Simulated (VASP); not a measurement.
Here is a VASP 6.6.1 calculation.

INCAR

```
PREC     = Accurate       # precision mode
ENCUT    = 520            # plane-wave cutoff, eV
EDIFF    = 1E-6           # SCF threshold, eV
ISMEAR   = 0              # smearing method
SIGMA    = 0.1            # smearing width, eV
LREAL    = False          # projectors in reciprocal space
LASPH    = True           # aspherical terms in the spheres
NELM     = 120            # most SCF steps
ALGO     = Normal         # electronic algorithm
ISIF     = 2              # what is computed and relaxed
LWAVE    = False          # write WAVECAR
LCHARG   = True           # write CHGCAR
LDIPOL   = True         
IDIPOL   = 3            
DIPOL    = 0.5 0.5 0.500
GGA      = PS             # functional
LELF     = True           # ELF
LVHAR    = True         
LVACPOTAV= True         
NBANDS   = 11             # bands
GGA_COMPAT= False        
NELMDL   = -8
```

The input KPOINTS:

```
regular mesh
0
Gamma
  6 6 1
```

The input POSCAR:

```
SiC
1.0
    3.0445990000      0.0000000000      0.0000000000
   -1.5222990000      2.6367000000      0.0000000000
    0.0000000000      0.0000000000     18.0000000000
Si C
1 1
Direct
    0.3333333300      0.6666666700      0.5000000000
    0.6666666700      0.3333333300      0.5000000000
```

Potentials or basis: VASP PAW PBE potentials, release 64 (Si, C).

The run is started by

```console
$ cat potpaw_PBE.64/Si/POTCAR potpaw_PBE.64/C/POTCAR > POTCAR
$ mpirun -np 1 vasp_std > vasp.out
```

(1) Estimate the band gap on the k mesh.

Results:

(1) 2.60 eV, indirect (least direct gap 2.69 eV).

Run time: the PBEsol single point behind this (2 atoms in its input) took 1.9 min (wall time) on one MPI rank of Intel Xeon 8259CL. The host was shared with other jobs, which can slow a run.
